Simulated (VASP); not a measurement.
Input of a VASP 6.6.1 run:

Contents of INCAR:

```
SYSTEM = Sc
ALGO = Normal
EDIFF = 1E-8
ENCUT = 520
GGA = PE
ISIF = 2
ISMEAR = -1
LASPH = .True.
LCHARG = .False.
LEFG = .True.
LREAL = .False.
LWAVE = .False.
NBANDS = 18
NELM = 60
PREC = Accurate
SIGMA = 0.03
```

The input KPOINTS:

```
k-points
0
Gamma
  10 10 10
  0 0 0
```

Contents of POSCAR:

```
Sc
1.0
    0.0000000000      3.1970977868      3.1970977868
    3.1970977868      0.0000000000      3.1970977868
    3.1970977868      3.1970977868      0.0000000000
Sc
2
Direct
    0.0000000000      0.0000000000      0.0000000000
    0.2500000000      0.2500000000      0.2500000000
```

Potentials or basis: VASP PAW PBE potentials, release 64 (Sc_sv).

The run is started by

```sh
$ cat potpaw_PBE.64/Sc_sv/POTCAR > POTCAR
$ mpirun -np 1 vasp_std > vasp.out
```

Problem. Estimate the band gap on the k mesh.

Solution. Zero (bands 11 and 12 overlap by 0.50 eV).

Problem. Predict the pressure.

Solution. 0.4 GPa.

The VASP run behind this (2 atoms in its input) took 82 s (wall time) on one MPI rank of Intel Xeon 8259CL. The host was shared with other jobs.
